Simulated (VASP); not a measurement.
## As3Se: single point with PBE+D3(BJ)

System: As3Se, a sheet with vacuum.

```
CELL_PARAMETERS angstrom
3.63312 0.00000 0.00000
-1.81656 3.14638 0.00000
0.00000 0.00000 35.39317
ATOMIC_POSITIONS crystal
As 0.33333 0.66667 0.23334
As 0.33333 0.66667 0.33212
As 0.00000 0.00000 0.37100
Se 0.00000 0.00000 0.19398
```

```json
{
 "Program": "VASP 6.6.1",
 "Task": "single point",
 "Functional": "PBE",
 "Dispersion": "D3(BJ)",
 "Potentials or basis": "VASP PAW PBE potentials, release 64 (As, Se)",
 "Cutoff": "400 eV",
 "k mesh": "12 × 12 × 1",
 "Occupations": "gaussian, width 0.1 eV",
 "Spin": "no spin polarisation"
}
```

```yaml
Largest_force: 0.592 eV/Å
Band_gap_on_the_k_mesh: zero (an odd number of electrons rules out a gap without spin polarisation)
Dispersion_energy_per_atom: -0.254 eV
```

Forces on the atoms (eV/Å):
```
As   0.000  0.000  0.592
As   0.000  0.000 -0.148
As   0.000  0.000  0.096
Se   0.000  0.000 -0.540
```

Levels at points of the mesh, in eV from the Fermi level:
```
           k point  band 8  band 9  band 10  band 11  band 12  band 13  band 14  band 15
(0.00, 0.00, 0.00)   -1.51   -1.18    -1.18    -0.39     0.87     1.05     1.05     2.35
(0.50, 0.00, 0.00)   -3.97   -3.00    -2.56    -0.33     0.68     0.98     1.90     2.48
```

Run time: 3.4 min on 1 thread of Intel(R) Xeon(R) Processor (Emerald Rapids), with other jobs on the host, peak memory 0.42 GiB.

Caveat: an odd number of electrons without spin polarisation forces a metal; a magnetic or distorted state may lie lower.
